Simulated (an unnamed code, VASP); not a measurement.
NaH: VASP beside the unnamed code

```
CELL_PARAMETERS angstrom
2.94686 0.01447 0.01447
0.01447 2.94686 0.01447
0.01447 0.01447 2.94686
ATOMIC_POSITIONS crystal
Na 0.00000 0.00000 0.00000
H 0.50000 0.50000 0.50000
```

Change from the starting cell: shear_111 strain +1.5%.

Alike in both runs: task single point; functional r2SCAN; k mesh 8 × 8 × 8; no spin polarisation.

```csv
,VASP,unnamed code
version,VASP 6.6.1,unnamed code
potentials or method,"VASP PAW PBE potentials, release 64 (Na_pv, H)","plane waves, PAW"
plane-wave cutoff (eV),550,500
occupations,"gaussian, width 0.01 eV",fixed
valence electrons in the cell,8,10
```

The unnamed code gave:

- gap on the k mesh at the Fermi level (eV): 1.60
- pressure (GPa): -0.3

Question: What did VASP give for the same quantities?

Answer: gap on the k mesh at the Fermi level (eV): 1.61; pressure (GPa): -0.7.

VASP's potentials were made for PBE, not for r2SCAN. VASP's potentials hold 8 valence electrons a cell and the unnamed code's 10, so a difference there can come from the potentials and not from the codes.

Run times:

|  | VASP | unnamed code |
| --- | --- | --- |
| wall time | not given | 3.8 s |
| run on | 1 core | 4 threads |
| processor | Intel Xeon Platinum 8259CL (Skylake/Cascade Lake) | not recorded |
| launch command | `mpirun -np 1 vasp_std > vasp.out` | `dft run input.yaml --threads 4 --pin off --max-ram 3686MiB --backend cpu --events-out ev --progress --plain --runs-dir out` |

Each time is that of a single run on a host shared with other jobs, which can slow it. A time includes anything else that the run computed. The unnamed code was a development build.
